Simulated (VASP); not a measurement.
A run of VASP 6.6.1 is set up as follows.

The input INCAR:

```
SYSTEM = GaSi11N15
PREC = Accurate
ENCUT = 520
EDIFF = 1E-6
ISMEAR = -1
SIGMA = 0.01
LREAL = .False.
LASPH = .True.
NELM = 120
ALGO = Normal
ISIF = 2
LWAVE = .False.
LCHARG = .False.
GGA = PE
NBANDS = 85
NELECT = 130.0
GGA_COMPAT = .False.
```

The input KPOINTS:

```
Automatic mesh
0
Gamma
  1 1 1
  0.25 0.25 0.25
```

The input POSCAR:

```
GaSi11N15
1.0
    7.6633883300      0.0000000000      0.0000000000
   -3.8316941700      6.6366889800      0.0000000000
    0.0000000000      0.0000000000      5.8522780000
Si N Ga
11 15 1
Direct
    0.2269995462      0.8124066106      0.3614677908
    0.4030506298      0.2277706556      0.1274696793
    0.8134011941      0.5808238131      0.1273500678
    0.1766974748      0.4103243362      0.3667317240
    0.5935965081      0.7648286691      0.3686323514
    0.7684756230      0.1804298806      0.1264972375
    0.2266020499      0.8121842106      0.8900117185
    0.9221351862      0.7251246841      0.6264782705
    0.1774097236      0.4105848576      0.8838301940
    0.5935910107      0.7656650802      0.8810669965
    0.8095961244      0.1160271338      0.6252626755
    0.3376254330      0.6672825883      0.3771379282
    0.6583210559      0.3252897652      0.1316919668
    0.9656824444      0.6560373724      0.3654997251
    0.3024285669      0.9673816295      0.1258902943
    0.6727653186      0.7007268254      0.1247290371
    0.3325208180      0.3112725346      0.3580026444
    0.0269606457      0.3383539604      0.1247196391
    0.6983421342      0.0283665546      0.3706394331
    0.3374933985      0.6674504430      0.8677180066
    0.9646830381      0.6564740359      0.8883075958
    0.2196164864      0.9204650118      0.6261137971
    0.7048554100      0.7406057471      0.6253875841
    0.3353311914      0.3133149687      0.8958651657
    0.0379385471      0.3235393442      0.6256235606
    0.6969513923      0.0300802103      0.8797059880
    0.3306343790      0.1988325811      0.6270671011
```

Potentials or basis: VASP PAW PBE potentials, release 64 (Si, N, Ga_d).

Command:

```console
$ cat potpaw_PBE.64/Si/POTCAR potpaw_PBE.64/N/POTCAR potpaw_PBE.64/Ga_d/POTCAR > POTCAR
$ mpirun -np 1 vasp_std > vasp.out
```

Question: Estimate the largest force.

Answer: 0.177 eV/Å.

Forces in eV/Å, atoms in the order of the input:
```
Si  -0.073 -0.061  0.036
Si  -0.072  0.099 -0.038
Si  -0.020 -0.059 -0.040
Si  -0.022  0.016  0.000
Si   0.055 -0.068  0.030
Si   0.081  0.068 -0.096
Si  -0.047 -0.077  0.031
Si   0.034 -0.056  0.004
Si   0.019  0.016 -0.011
Si   0.031 -0.060  0.010
Si   0.068  0.101  0.036
N   -0.036 -0.031  0.086
N    0.064  0.084 -0.094
N   -0.018  0.073  0.049
N    0.019 -0.078 -0.022
N    0.001  0.011  0.042
N    0.051 -0.030 -0.054
N   -0.103 -0.082  0.071
N   -0.029  0.124 -0.035
N   -0.026 -0.008  0.077
N    0.095  0.066 -0.133
N    0.080  0.078 -0.017
N   -0.101 -0.003 -0.011
N    0.003 -0.054 -0.006
N   -0.031 -0.135 -0.018
N    0.008  0.017  0.091
Ga  -0.031  0.050  0.012
```

Caveat: the cell carries a net charge on a neutralising background, which shifts energy and pressure.

Timing: the PBE single point behind this (27 atoms in its input) needed 5.5 min of wall time on one MPI rank of Intel Xeon 8481C. The host was shared with other jobs.
